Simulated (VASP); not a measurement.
Input of a VASP 6.6.1 run:

Contents of INCAR:

```
  PREC = Accurate
  ENCUT = 600
  EDIFF = 1E-6
  ISMEAR = 0
  SIGMA = 0.2
  LREAL = F
  LASPH = T
  NELM = 120
  ALGO = Normal
  ISIF = 2
  LWAVE = F
  LCHARG = F
  GGA = PE
  NBANDS = 21
  GGA_COMPAT = F
```

KPOINTS

```
Automatic mesh
0
Gamma
  4 4 4
```

POSCAR

```
Al6O
1.0
    3.8787143760      2.2393767891      2.7102205710
   -3.8787143760      2.2393767891      2.7102205710
    0.0000000000     -4.4787535781      2.7102205710
Al O
6 1
Direct
    0.8225088252      0.1774911748      0.5000000000
    0.5000000000      0.8225088252      0.1774911748
    0.1774911748      0.5000000000      0.8225088252
    0.1774911748      0.8225088252      0.5000000000
    0.5000000000      0.1774911748      0.8225088252
    0.8225088252      0.5000000000      0.1774911748
    0.5000000000      0.5000000000      0.5000000000
```

Potentials or basis: VASP PAW PBE potentials, release 64 (Al, O).

The run is started by

```console
$ cat potpaw_PBE.64/Al/POTCAR potpaw_PBE.64/O/POTCAR > POTCAR
$ mpirun -np 1 vasp_std > vasp.out
```

**Question.** What does it give for the pressure?

**Answer.** 0.4 GPa.

**Question.** What does it give for the largest force?

**Answer.** 0.071 eV/Å.

**Question.** What does it give for the band gap on the k mesh?

**Answer.** Zero (bands 12 and 13 overlap by 0.83 eV).

Stress tensor (GPa, compression positive):
```
0.48 0.00 0.00
0.00 0.48 0.00
0.00 0.00 0.10
```

Run time: the PBE single point behind this (7 atoms in its input) took 49 s of wall time on one MPI rank of Intel Xeon (Emerald Rapids). The host was shared with other jobs, which can slow a run.
